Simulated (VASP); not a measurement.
Set up this calculation in VASP 6.6.1, as the native input.

- Task: single point
- Functional: PBE
- Potentials or basis: VASP PAW PBE potentials, release 64 (Hf_pv, Y_sv, O)
- Cutoff: 520 eV
- k mesh: 1 × 1 × 1
- Occupations: fermi-dirac, width 0.01 eV
- Spin: collinear spin
- Starting moments: [0.01, 0.0, 0.0, 0.06, 0.03, 0.02, 0.0, 0.01, 0.0, 0.0, 0.0, 0.01, 0.0, 0.01, 0.02, 0.0, 0.0, 0.0, 0.01, 0.01, 0.0, 0.0, 0.01] μB
- Fixed moment: 1 μB
- Dipole correction: no
- Further INCAR settings: ALGO = Normal; EDIFF = 1e-06; NBANDS = 106

The structure of YHf7O15 (a cell with a defect) lies in POSCAR:

```
YHf7O15
1.0
   -0.8929106200      5.2124939800      5.2775973300
    4.2687115500      0.0000000000      5.2725637200
    5.1616221700      5.2124939800     -0.0050336100
Hf Y O
7 1 15
Direct
    0.4437706097      0.2639447230      0.0097257414
    0.9581013744      0.7686785941      0.5103937508
    0.0105997012      0.7766011209      0.9561427103
    0.5134658012      0.2920014384      0.4277113050
    0.0661680538      0.2283879881      0.4854496576
    0.5611195023      0.7332063065      0.9763882686
    0.9891845599      0.2243655332      0.0562940576
    0.4731923698      0.7160981307      0.5532433481
    0.1202372335      0.8574989300      0.6143604494
    0.6440306412      0.3390804113      0.0898892472
    0.1088533436      0.4099395164      0.1464827787
    0.6616426934      0.7928944834      0.6449445230
    0.3474182732      0.6559303255      0.9097225551
    0.8579924004      0.1647721535      0.3999277095
    0.3965807137      0.1012181868      0.3620969971
    0.9087867613      0.5805870738      0.8784801470
    0.2991153748      0.0182144552      0.0598734330
    0.0434153264      0.1420979150      0.7964308234
    0.5620468951      0.6042830376      0.2858809907
    0.1934754458      0.4820996972      0.4479626091
    0.6978215637      0.9760475369      0.9387008059
    0.4450357904      0.3549147485      0.6997613112
    0.9382800092      0.8833566065      0.2068230879
```

The input as run:

INCAR

```
ALGO     = Normal         # electronic algorithm
EDIFF    = 1E-6           # SCF threshold, eV
ENCUT    = 520            # plane-wave cutoff, eV
GGA      = PE             # functional
GGA_COMPAT= False        
ISIF     = 2              # what is computed and relaxed
ISMEAR   = -1             # smearing method
ISPIN    = 2              # spin polarisation
LASPH    = True           # aspherical terms in the spheres
LCHARG   = False          # write CHGCAR
LMAXMIX  = 4              # l up to which the mixer works
LORBIT   = 11             # projections on sites
LREAL    = False          # projectors in reciprocal space
LWAVE    = False          # write WAVECAR
MAGMOM   = 0.01 0 0 0.06 0.03 0.02 0 0.01 0 0 0 0.01 0 0.01 0.02 0 0 0 0.01 0.01 0 0 0.01 # initial moments
NBANDS   = 106            # bands
NELM     = 200            # most SCF steps
NUPDOWN  = 1.0            # fixed moment
PREC     = Accurate       # precision mode
SIGMA    = 0.01           # smearing width, eV
```

KPOINTS

```
k-points
0
Gamma
  1 1 1
```

Potentials or basis: VASP PAW PBE potentials, release 64 (Hf_pv, Y_sv, O).

The run is started by

```sh
$ cat potpaw_PBE.64/Hf_pv/POTCAR potpaw_PBE.64/Y_sv/POTCAR potpaw_PBE.64/O/POTCAR > POTCAR
$ mpirun -np 1 vasp_gam > vasp.out
```

It gave:

```json
{
  "Pressure": "1.5 GPa",
  "Largest force": "1.785 eV/Å",
  "Net moment": "1.00 μB per cell",
  "Site moments": "Hf +0.01, +0.09, +0.03, +0.23, +0.00 (each value once); Y +0.06; O +0.01, +0.00, -0.00, +0.02 (each value once) μB",
  "Valence electrons inside the program's atomic spheres": "Hf 8.34, 8.54, 8.33, 8.39, 8.35, 8.36 (each value once); Y 10.11; O 5.13, 5.09, 5.10, 5.12, 5.07, 5.11, 5.08 (each value once)"
}
```

Caveat: the k points lie up to 1.11 Å⁻¹ apart, too coarse for converged energies, forces and pressures; the total moment is fixed, so each spin has its own Fermi level and the state may be an excited one.

Run time: 2.2 min on 1 thread of Intel Xeon 8481C, with other jobs on the host, peak memory 0.53 GiB.
